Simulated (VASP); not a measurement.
Here is a VASP 6.6.1 calculation.

File INCAR:

```
SYSTEM = Ta4GeIr
PREC = Accurate
ENCUT = 500
EDIFF = 1E-6
ISMEAR = 0
SIGMA = 0.1
LREAL = .FALSE.
LASPH = .TRUE.
NELM = 200
ALGO = Normal
ISIF = 2
LWAVE = .FALSE.
LCHARG = .FALSE.
ISPIN = 2
MAGMOM = 0 0 0 0 0 1
LORBIT = 11
LMAXMIX = 4
GGA = PE
NBANDS = 46
GGA_COMPAT = .FALSE.
```

KPOINTS

```
Automatic mesh
0
G
  4 4 4
  0 0 0
```

File POSCAR:

```
Ta4GeIr
1.0
    0.0000000000      3.8069327400      3.8069327400
    3.8069327400      0.0000000000      3.8069327400
    3.8069327400      3.8069327400      0.0000000000
Ta Ge Ir
4 1 1
Direct
    0.1249259700      0.6250246800      0.6250246800
    0.6250246800      0.6250246800      0.1249259700
    0.6250246800      0.6250246800      0.6250246800
    0.6250246800      0.1249259700      0.6250246800
    0.2500000000      0.2500000000      0.2500000000
    0.0000000000      0.0000000000      0.0000000000
```

Potentials or basis: VASP PAW PBE potentials, release 64 (Ta_pv, Ge_d, Ir).

Command:

```console
$ cat potpaw_PBE.64/Ta_pv/POTCAR potpaw_PBE.64/Ge_d/POTCAR potpaw_PBE.64/Ir/POTCAR > POTCAR
$ mpirun -np 1 vasp_std > vasp.out
```

(1) Estimate the largest force.

(2) Estimate the pressure.

Results:

(1) 0.491 eV/Å.

(2) -0.4 GPa.

Cost: the PBE single point behind this (6 atoms in its input) took 2.3 min (wall time) on one MPI rank of Intel Xeon (Emerald Rapids). The host was shared with other jobs.
